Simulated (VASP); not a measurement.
Input of a VASP 6.6.1 run:

INCAR

```
ALGO = Normal
EDIFF = 1E-6
ENCUT = 500
GGA = PE
GGA_COMPAT = False
ISIF = 2
ISMEAR = 0
LASPH = True
LCHARG = True
LELF = True
LREAL = False
LVHAR = True
LWAVE = False
NBANDS = 16
NELM = 120
PREC = Accurate
SIGMA = 0.1
```

The input KPOINTS:

```
k-points
0
Gamma
  12 12 12
```

File POSCAR:

```
HgTe
1.0
    0.0000000000      3.2578965736      3.2578965736
    3.2578965736      0.0000000000      3.2578965736
    3.2578965736      3.2578965736      0.0000000000
Hg Te
1 1
Direct
    0.0000000000      0.0000000000      0.0000000000
    0.2500000000      0.2500000000      0.2500000000
```

Potentials or basis: VASP PAW PBE potentials, release 64 (Hg, Te).

The run is started by

```console
$ cat potpaw_PBE.64/Hg/POTCAR potpaw_PBE.64/Te/POTCAR > POTCAR
$ mpirun -np 1 vasp_std > vasp.out
```

(1) Predict the band gap on the k mesh.

(2) Predict the pressure.

Results:

(1) zero (filled and empty bands touch).

(2) 2.5 GPa.

Caveat: semilocal functionals underestimate gaps, and a narrow one can read as zero; spin-orbit coupling is left out, which moves the levels of the heavy elements.

The PBE single point behind this (2 atoms in its input) took 68 s (wall time) on one MPI rank of Intel Xeon 8481C. The host was shared, so the time is rough.
